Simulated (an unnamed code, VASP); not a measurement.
Two plane-wave programs on Al5Ni

The input INCAR:

```
SYSTEM = Al5Ni
PREC = Accurate ; ENCUT = 600
EDIFF = 1E-7 ; ISMEAR = 0
SIGMA = 0.1 ; LREAL = .False.
LASPH = .True. ; NELM = 80
ALGO = Fast ; ISIF = 3
LWAVE = .False. ; LCHARG = .False.
GGA = PE ; IBRION = 2
NSW = 100 ; EDIFFG = -0.01
```

File KPOINTS:

```
regular mesh
0
Gamma
  18 18 4
  0 0 0
```

File POSCAR:

```
Al5Ni
1.0
    2.8330825604      0.0000000000      0.0000000000
   -1.4165412802      2.4535214683      0.0000000000
    0.0000000000      0.0000000000     13.1833115261
Al Ni
5 1
Direct
    0.3333333333      0.6666666667      0.6819961744
    0.3333333333      0.6666666667      0.3180038256
    0.6666666667      0.3333333333      0.8596427460
    0.6666666667      0.3333333333      0.1403572540
    0.6666666667      0.3333333333      0.5000000000
    0.3333333333      0.6666666667      0.0000000000
```

Input for the unnamed code:

```yaml
crystal:
  lattice:
    - [2.8330825604, 0.0, 0.0]
    - [-1.4165412802, 2.4535214683, 0.0]
    - [0.0, 0.0, 13.1833115261]
  atoms:
    - { symbol: Al, position: [0.3333333333, 0.6666666667, 0.6819961744] }
    - { symbol: Al, position: [0.3333333333, 0.6666666667, 0.3180038256] }
    - { symbol: Al, position: [0.6666666667, 0.3333333333, 0.859642746] }
    - { symbol: Al, position: [0.6666666667, 0.3333333333, 0.140357254] }
    - { symbol: Al, position: [0.6666666667, 0.3333333333, 0.5] }
    - { symbol: Ni, position: [0.3333333333, 0.6666666667, 0.0] }
basis:
  ecutwfc: 420
kpoints:
  mp_grid: { grid: [18, 18, 4] }
hamiltonian:
  xc: pbe
scf:
  occupations: { method: gaussian, width: 0.1 }
output:
  forces: true
  stress: true
  eigenvalues: true
relax:
  adjacent_minimum: "off"
  f_tol: 0.01
  max_steps: 80
  cell: { stress_tol: 0.05 }
```

Alike in both runs: task relaxation of cell and atoms; functional PBE; k mesh 18 × 18 × 4; occupations gaussian, width 0.1 eV; no spin polarisation.

|  | VASP | unnamed code |
| --- | --- | --- |
| version | VASP 6.6.1 | unnamed code |
| potentials or method | VASP PAW PBE potentials, release 64 (Al, Ni) | scalar-relativistic, plane waves, PAW |
| plane-wave cutoff (eV) | 600 | 420 |
| valence electrons in the cell | 25 | 33 |

VASP gave:

- gap on the k mesh at the Fermi level, each at its own relaxed structure (eV): none
- relaxed volume (Å³/atom): 15.24
- relaxed length of the cell vector where the two differ most in proportion (Å): 13.122

Problem. Estimate the unnamed code's values.

Solution. gap on the k mesh at the Fermi level, each at its own relaxed structure (eV): none; relaxed volume (Å³/atom): 15.23; relaxed length of the cell vector where the two differ most in proportion (Å): 13.131.

A gap of «none» marks a metal or a gap that the smearing closes. VASP's potentials hold 25 valence electrons a cell and the unnamed code's 33, so a difference there can come from the potentials and not from the codes.

How long it took:

- unnamed code: 180 s of wall time on 1 thread of an Intel Xeon at 2.5 GHz (Skylake/Cascade Lake), started by `dft run input.yaml --threads 1 --pin off --max-ram 2560MiB --backend cpu --events-out ev --progress --plain --runs-dir out`.

Each time is that of a single run on a host shared with other jobs, which can slow it. The unnamed code's time covers its whole relaxation, of 4 steps. The unnamed code was a development build.
